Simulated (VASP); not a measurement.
# NbBiF (P-6m2) in VASP: relaxation of cell and atoms with PBE

Aim: the relaxation of cell and atoms of NbBiF with PBE.

All numbers are computed with VASP 6.6.1; they aren't measurements. Logs are shortened: lines on timing, memory, paths and dates and some standing lists are left out, and cuts for length are marked.

## (1) The cell of the first run

The structure is hexagonal, space group P-6m2 (No. 187). The conventional cell has a = 4.203 Å, b = 4.203 Å, c = 4.175 Å, α = 90.00°, β = 90.00°, γ = 120.00°. Within 4.3 Å of Nb (site symmetry -6m2) lie 6 Bi at 3.20 Å and 6 F at 3.20 Å and 8 Nb at 4.17 to 4.20 Å. Within 3.3 Å of Bi (site symmetry -6m2) lie 3 F at 2.43 Å and 6 Nb at 3.20 Å. Within 3.3 Å of F (site symmetry -6m2) lie 3 Bi at 2.43 Å and 6 Nb at 3.20 Å.

The cell was generated, and may not be a known phase.

## (2) Relaxation of cell and atoms, PBE

The input, INCAR:

```
PREC = Accurate ; ENCUT = 600
EDIFF = 1E-7 ; ISMEAR = 0
SIGMA = 0.1 ; LREAL = False
LASPH = True ; NELM = 100
ALGO = Normal ; ISIF = 3
LWAVE = False ; LCHARG = False
GGA = PE ; IBRION = 2
NSW = 100 ; EDIFFG = -0.01
```

The input, KPOINTS:

```
Automatic mesh
0
Gamma
  12 12 12
```

The input, POSCAR:

```
NbBiF
1.0
    4.2032678700      0.0000000000      0.0000000000
   -2.1016339300      3.6401367500      0.0000000000
    0.0000000000      0.0000000000      4.1747020900
Nb Bi F
1 1 1
Direct
    0.0000000000      0.0000000000      0.0000000000
    0.6666666700      0.3333333300      0.5000000000
    0.3333333300      0.6666666700      0.5000000000
```

Potentials or basis: VASP PAW PBE potentials, release 64 (Nb_sv, Bi_d, F).

Run with:

```bash
$ cat potpaw_PBE.64/Nb_sv/POTCAR potpaw_PBE.64/Bi_d/POTCAR potpaw_PBE.64/F/POTCAR > POTCAR
$ mpirun -np 1 vasp_std > vasp.out
```

OUTCAR:

```text
PREC = Accurate
   ENCUT = 600
   EDIFF = 1E-7
   ISMEAR = 0
   LREAL = False
   LASPH = True
   NELM = 100
   ISIF = 3
   GGA = PE
   IBRION = 2
   NSW = 100
   EDIFFG = -0.01

 ion  position               nearest neighbor table
   1  0.000  0.000  0.000-   2 3.20   2 3.20   2 3.20   2 3.20   2 3.20   2 3.20
   2  0.667  0.333  0.500-   3 2.43   3 2.43   3 2.43   1 3.20   1 3.20   1 3.20   1 3.20   1 3.20
                             1 3.20
   3  0.333  0.667  0.500-   2 2.43   2 2.43   2 2.43

  LATTYP: Found a hexagonal cell.
 ALAT       =     4.2032678700
 C/A-ratio  =     0.9932039116

  Lattice vectors:

 A1 = (   4.2032678700,   0.0000000000,   0.0000000000)
 A2 = (  -2.1016339300,   3.6401367500,   0.0000000000)
 A3 = (   0.0000000000,   0.0000000000,   4.1747020900)

Analysis of symmetry for initial positions (statically):
=====================================================================
 Subroutine PRICEL returns:
 Original cell was already a primitive cell.

 Routine SETGRP: Setting up the symmetry group for a
 hexagonal supercell.

 Subroutine GETGRP returns: Found 12 space group operations
 (whereof 12 operations were pure point group operations)
 out of a pool of 24 trial point group operations.

The static configuration has the point symmetry D_3h.

Analysis of symmetry for dynamics (positions and initial velocities):
=====================================================================
 Subroutine PRICEL returns:
 Original cell was already a primitive cell.

 Routine SETGRP: Setting up the symmetry group for a
 hexagonal supercell.

 Subroutine GETGRP returns: Found 12 space group operations
 (whereof 12 operations were pure point group operations)
 out of a pool of 24 trial point group operations.

The dynamic configuration has the point symmetry D_3h.

 Subroutine INISYM returns: Found 12 space group operations
 (whereof 12 operations are pure point group operations),
 and found     1 'primitive' translations

----------------------------------------------------------------------------------------

                                     Primitive cell

  volume of cell :      63.8749

  direct lattice vectors                    reciprocal lattice vectors
     4.203267870  0.000000000  0.000000000     0.237910129  0.137357477  0.000000000
    -2.101633930  3.640136750  0.000000000     0.000000000  0.274714954  0.000000000
     0.000000000  0.000000000  4.174702090     0.000000000  0.000000000  0.239538050

  length of vectors
[... 101 lines left out ...]
   IALGO  =     38    algorithm
   IMIX   =      4    mixing-type and parameters
     AMIX     =   0.40;   BMIX     =  1.00
     AMIX_MAG =   1.60;   BMIX_MAG =  1.00
  volume/ion in A,a.u.               =      21.29       143.68
  Fermi-wavevector in a.u.,A,eV,Ry     =   1.339638  2.531549 24.417420  1.794630
  Thomas-Fermi vector in A             =   2.468014
   LORBIT       =      0    0 simple, 1 ext, 2 COOP (PROOUT), +10 PAW based schemes
   GGA     = PE    functional components
   LHFCALC =     F    Hartree Fock is set to
   AEXX    =    0.0000 exact exchange contribution
   IVDW    =     0    specifies the selected vdW correction
   LEPSILON=     F    determine dielectric tensor
   LRPA    =     F    only Hartree local field effects (RPA)
 conjugate gradient relaxation of ions
 non-spin polarized calculation
 Gauss-broadening in eV      SIGMA  =   0.10
  energy-cutoff  :      600.00
  volume of cell :       63.87
 maximum number of plane-waves:      2171
 NGX is ok and might be reduce to    36

--------------------------------------- Ionic step        1  -------------------------------------------

 number of electron      35.0000005 magnetization

 Free energy of the ion-electron system (eV)
  ---------------------------------------------------
  ext. energy  EPLUGINS =         0.00000000
  ---------------------------------------------------
  free energy    TOTEN  =       -15.15693483 eV

  energy without entropy =      -15.13829071  energy(sigma->0) =      -15.14761277

------------------------ aborting loop because EDIFF is reached ----------------------------------------

  FORCE on cell =-STRESS in cart. coord.  units (eV):
  Direction    XX          YY          ZZ          XY          YZ          ZX
  --------------------------------------------------------------------------------------
  -------------------------------------------------------------------------------------
  Total        0.2140405      0.2140405     -5.0422281      0.0000000      0.0000000      0.0000000
  in kB        5.3687892      5.3687892   -126.4744543      0.0000000      0.0000000      0.0000000
  external PRESSURE =     -38.5789586 kB  Pullay stress =       0.0000000 kB
[... 92 lines left out ...]
  FREE ENERGIE OF THE ION-ELECTRON SYSTEM (eV)
  ---------------------------------------------------
  free  energy   TOTEN  =       -15.0846699673 eV

  energy  without entropy=      -15.0738902749  energy(sigma->0) =      -15.07928012

 E-fermi :  10.4177     XC(G=0): -11.7717

 val. band max:       10.4152281046   @ k =   0.2500   0.0833   0.5000
 cond. band min:      10.4184464262   @ k =   0.3333   0.3333   0.2500
 fundamental gap:      0.0032183216
 Fermi energy:        10.4177189654

 k-point     1 :       0.0000    0.0000    0.0000
  band No.  band energies     occupation
      1     -45.0684      2.00000
      2     -21.2737      2.00000
      3     -21.2737      2.00000
      4     -20.6200      2.00000
      5     -13.6494      2.00000
      6     -12.8732      2.00000
[... 565 lines left out ...]
     20      11.8646      0.00000
     21      13.0111      0.00000

 [... further k-points ...]

[... ionic steps 4 to 14 ...]

--------------------------------------- Ionic step       15  -------------------------------------------

 number of electron      34.9999999 magnetization

------------------------ aborting loop because EDIFF is reached ----------------------------------------
[... 69 lines left out ...]
--------------------------------------- Ionic step       17  -------------------------------------------

 number of electron      34.9999999 magnetization

 Free energy of the ion-electron system (eV)
  ---------------------------------------------------
  ext. energy  EPLUGINS =         0.00000000
  ---------------------------------------------------
  free energy    TOTEN  =       -16.51944161 eV

  energy without entropy =      -16.50174474  energy(sigma->0) =      -16.51059317

 E-fermi :   8.4626     XC(G=0): -11.0508

 val. band max:        8.4584680328   @ k =   0.4167   0.1667   0.0833
 cond. band min:       8.4703004304   @ k =   0.5000   0.0000   0.2500
 fundamental gap:      0.0118323976
 Fermi energy:         8.4626039354

 k-point     1 :       0.0000    0.0000    0.0000
  band No.  band energies     occupation
      1     -47.2142      2.00000
      2     -23.3648      2.00000
      3     -23.3648      2.00000
      4     -22.7748      2.00000
      5     -14.8245      2.00000
      6     -14.3299      2.00000
[... 597 lines left out ...]
  FREE ENERGIE OF THE ION-ELECTRON SYSTEM (eV)
  ---------------------------------------------------
  free  energy   TOTEN  =       -16.5194416067 eV

  energy  without entropy=      -16.5017447383  energy(sigma->0) =      -16.51059317

 reached required accuracy - stopping structural energy minimisation
```

Wall time 21 min (1 thread of Intel Xeon 6975P-C (Granite Rapids), shared host); peak memory 0.41 GiB.

Results:

| Quantity | Value |
| --- | --- |
| Free energy | -16.5194 eV |
| Relaxed volume | 19.09 Å³/atom |
| Relaxed cell | a = 4.679 Å, b = 4.679 Å, c = 3.020 Å, α = 90.00°, β = 90.00°, γ = 120.00° |
| Space group after relaxing (to 0.1 Å) | P-6m2 (No. 187) |
| Energy gained by relaxing | 454.2 meV/atom |
| Ionic steps | 17 |
| Pressure after relaxing | 0.0 GPa |
| Band gap on the k mesh | zero (an odd number of electrons rules out a gap without spin polarisation) |

The path:
| step | energy change (eV) | largest force (eV/Å) | pressure (GPa) | volume (Å³) |
| --- | --- | --- | --- | --- |
| 1 | 0.0000 | 0.0000 | -3.86 | 63.87 |
| 2 | -0.3838 | 0.0000 | 0.65 | 59.10 |
| 3 | 0.0723 | 0.0000 | 45.02 | 44.35 |
| 4 | -0.6171 | 0.0000 | 6.28 | 55.25 |
| 5 | -0.6715 | 0.0000 | 15.66 | 51.12 |
| 6 | -0.7675 | 0.0000 | 15.82 | 50.92 |
| 7 | -0.9784 | 0.0000 | 17.60 | 50.13 |
| 8 | 0.2222 | 0.0000 | 34.79 | 47.56 |
| 9 | -0.9828 | 0.0000 | 18.15 | 49.98 |
| 10 | -1.1561 | 0.0000 | 12.50 | 51.73 |
| 11 | -1.3557 | 0.0000 | 1.71 | 56.28 |
| 12 | -1.3615 | 0.0000 | 0.10 | 57.16 |
| 13 | -1.3616 | 0.0000 | -0.16 | 57.31 |
| 14 | -1.3619 | 0.0000 | -0.13 | 57.30 |
| 15 | -1.3624 | 0.0000 | -0.05 | 57.27 |
| 16 | -1.3620 | 0.0000 | 0.11 | 57.21 |
| 17 | -1.3625 | 0.0000 | -0.01 | 57.26 |

Final structure:
```
CELL_PARAMETERS angstrom
4.67863 0.00000 0.00000
-2.33931 4.05181 0.00000
0.00000 0.00000 3.02031
ATOMIC_POSITIONS crystal
Nb 0.00000 0.00000 0.00000
Bi 0.66667 0.33333 0.50000
F 0.33333 0.66667 0.50000
```

Caveat: a cell axis changed by over 15 % at a fixed basis, so the end point is rough; spin-orbit coupling is left out, which moves the levels of the heavy elements.
